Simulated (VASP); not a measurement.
HgS, 6 atoms in the cell. The structure is trigonal, space group P3_221 (No. 154). Conventional cell: a = 4.056 Å, b = 4.056 Å, c = 9.330 Å, α = 90.00°, β = 90.00°, γ = 120.00°. Within 3.2 Å of Hg (site symmetry 2) lie 4 S at 2.40 to 2.93 Å. Within 3.2 Å of S (site symmetry 2) lie 4 Hg at 2.40 to 2.93 Å.  This cell differs from its parent crystal: volume scaled by 1.015.

| Item | Value |
| --- | --- |
| Program | VASP 6.6.1 |
| Task | relaxation of the atoms |
| Functional | LDA |
| Potentials or basis | VASP PAW LDA potentials, release 64 (Hg, S) |
| Cutoff | 450 eV |
| k mesh | 6 × 6 × 2 |
| Occupations | gaussian, width 0.01 eV |
| Spin | no spin polarisation |
| Dipole correction | no |
| Further INCAR settings | ALGO = Normal; EDIFF = 1e-07; IBRION = 2; EDIFFG = -0.002; NSW = 100 |

Potentials or basis: VASP PAW LDA potentials, release 64 (Hg, S).

The run is started by

```console
$ cat potpaw_LDA.64/Hg/POTCAR potpaw_LDA.64/S/POTCAR > POTCAR
$ mpirun -np 1 vasp_std > vasp.out
```

Hardware: 1 thread of AMD EPYC 9R45 96-Core Processor (Zen 5), with other jobs on the host.

Task: How long does it take, and how much memory?

Result: It took 89 s on 1 thread of AMD EPYC 9R45 96-Core Processor (Zen 5) (shared host), peak memory 0.17 GiB. Counts: scf iterations 45, k points 14, ion steps 7.
